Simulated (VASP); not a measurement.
Runs of VASP 6.6.1 on TlCl. The structure is that of space group Pm-3m (No. 221), or close to it. The cells are those of the table. 

| level | cell | cutoff (eV) | gap on the mesh (eV) | pressure (GPa) |
| --- | --- | --- | --- | --- |
| PBEsol+D3(BJ) | a = 3.606 Å, 2 atoms | 500 | 1.39 | (b) |
| r2SCAN+D3(BJ) | a = 3.606 Å, 2 atoms | 550 | 1.98 | 7.4 |
| PBEsol+D3(BJ) | a = 3.850 Å, 2 atoms | 500 | 1.97 | -1.7 |
| PBEsol+D3(BJ) | a = 3.804 Å, 2 atoms | 500 | 1.88 | (a) |
| PBEsol+D3(BJ) | a = 3.707 Å, 2 atoms | 500 | 1.66 | (c) |

Alike in all rows: task single point; potentials or basis VASP PAW PBE potentials, release 64 (Tl_d, Cl); no spin polarisation; k mesh 8 × 8 × 8; smearing gaussian 0.05 eV.

Q: Fill in the values left out.

A: (a) -2.2; (b) 3.5; (c) -0.1.

Caveats: the PAW data sets were made with another functional, which shifts forces and pressure a little; spin-orbit coupling is left out, which moves the levels of the heavy elements; the cell stands under pressure (at least some runs).

A k mesh can miss the band edges, and the runs leave out spin-orbit coupling on Tl.

Wall time of the runs with 2 atoms in the input: PBEsol+D3(BJ) single point (4 runs), 12 to 13 s each; r2SCAN+D3(BJ) single point, 57 s. They ran on one MPI rank of Intel Xeon Platinum 8488C (Sapphire Rapids). Launch command: `mpirun -np 1 vasp_std > vasp.out`. Each time covers all that its run computed. The hosts were shared, so the times are rough.
